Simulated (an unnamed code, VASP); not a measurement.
## One calculation of In3As, two programs

Contents of INCAR:

```
  PREC = Accurate
  ENCUT = 520
  EDIFF = 1E-6
  ISMEAR = 0
  SIGMA = 0.1
  LREAL = F
  LASPH = T
  NELM = 80
  ALGO = Fast
  ISIF = 2
  LWAVE = F
  LCHARG = T
  GGA = PS
  LELF = T
  LVHAR = T
  NBANDS = 30
```

KPOINTS

```
Automatic mesh
0
Gamma
  10 10 10
```

POSCAR

```
In3As
1.0
    4.7081201118      0.0000000000      0.0000000000
    0.0000000000      4.7081201118      0.0000000000
    0.0000000000      0.0000000000      4.7081201118
In As
3 1
Direct
    0.0000000000      0.5000000000      0.5000000000
    0.5000000000      0.0000000000      0.5000000000
    0.5000000000      0.5000000000      0.0000000000
    0.0000000000      0.0000000000      0.0000000000
```

Input for the unnamed code:

```yaml
crystal:
  lattice:
    - [4.7081201118, 0.0, 0.0]
    - [0.0, 4.7081201118, 0.0]
    - [0.0, 0.0, 4.7081201118]
  atoms:
    - { symbol: In, position: [0.0, 0.5, 0.5] }
    - { symbol: In, position: [0.5, 0.0, 0.5] }
    - { symbol: In, position: [0.5, 0.5, 0.0] }
    - { symbol: As, position: [0.0, 0.0, 0.0] }
basis:
  ecutwfc: 420
kpoints:
  mp_grid: { grid: [10, 10, 10] }
hamiltonian:
  xc: pbesol
scf:
  occupations: { method: gaussian, width: 0.1 }
output:
  forces: true
  stress: true
  eigenvalues: true
```

Alike in both runs: task single point; functional PBEsol; k mesh 10 × 10 × 10; occupations gaussian, width 0.1 eV; no spin polarisation.

|  | VASP | unnamed code |
| --- | --- | --- |
| version | VASP 6.6.1 | unnamed code |
| potentials or method | VASP PAW PBE potentials, release 64 (In_d, As), cutoff 520 eV | scalar-relativistic, plane waves, PAW |
| valence electrons in the cell | 44 | 54 |

|  | VASP | unnamed code | unnamed code less VASP |
| --- | --- | --- | --- |
| gap on the k mesh at the Fermi level (eV) | none | none | - |
| pressure (GPa) | -3.5 | -3.5 | 0.00 |

VASP's potentials were made for PBE, not for PBEsol. A gap of «none» marks a metal or a gap that the smearing closes. VASP's potentials hold 44 valence electrons a cell and the unnamed code's 54, so a difference there can come from the potentials and not from the codes.

Run times:

|  | unnamed code | VASP |
| --- | --- | --- |
| wall time | 17 s | not given |
| run on | 1 thread | 1 core |
| processor | not recorded | Intel Xeon Platinum 8488C (Sapphire Rapids) |
| launch command | `dft run input.yaml --threads 1 --pin off --max-ram 1331MiB --backend cpu --events-out ev --progress --plain --runs-dir out` | `mpirun -np 1 vasp_std > vasp.out` |

Each run was timed once on a host shared with other jobs, which can slow it. A time includes anything else that the run computed. The unnamed code was a development build. These times show the scale of the cost.
